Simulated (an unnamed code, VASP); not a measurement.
**One calculation of SnO2, two programs**

```xyz
6
Lattice="-1.9833 1.9833 5.0950 1.9833 -1.9833 5.0950 1.9833 1.9833 -5.0950" Properties=species:S:1:pos:R:3 pbc="T T T"
Sn    0.0000    0.0000    0.0000
Sn    0.0000    1.9833    2.5475
O     0.0000    0.0000    8.1221
O     0.0000    0.0000    2.0679
O     0.0000    1.9833    4.6154
O     0.0000    1.9833    0.4796
```

Alike in both runs: functional LDA; k mesh 8 × 8 × 8; occupations gaussian, width 0.1 eV; no spin polarisation.

The unnamed code relaxed the structure, and its values are those at the end. VASP's run is a single point on that final structure, the one shown.

|  | VASP | unnamed code |
| --- | --- | --- |
| version | VASP 6.6.1 | unnamed code |
| potentials or method | VASP PAW LDA potentials, release 64 (Sn_d, O), cutoff 520 eV | scalar-relativistic, plane waves, PAW |
| valence electrons in the cell | 52 | 52 |

VASP gave:

| Quantity | Value |
| --- | --- |
| gap on the k mesh at the Fermi level (eV) | 1.78 |
| least direct gap on the mesh (eV) | 2.17 |
| pressure (GPa) | 1.3 |
| rms of the force components (eV/Å) | 0.015 |

Q: Which values does the unnamed code return?

A: gap on the k mesh at the Fermi level (eV): 1.75; least direct gap on the mesh (eV): 2.14; pressure (GPa): 0.3; rms of the force components (eV/Å): 0.002.

LDA's correlation is that of Perdew and Zunger in VASP and of Perdew and Wang (1992) in the unnamed code.

Run times:

- unnamed code: 62 s of wall time on 1 thread of a virtual AMD Turin (Zen 5), started by `dft run input.yaml --threads 1 --pin off --max-ram 2560MiB --backend cpu --events-out ev --progress --plain --runs-dir out`.

Each run was timed once on a shared host, so it is rough. The unnamed code's time covers its whole relaxation, of 8 steps. The unnamed code was a development build. These times show the scale of the cost.
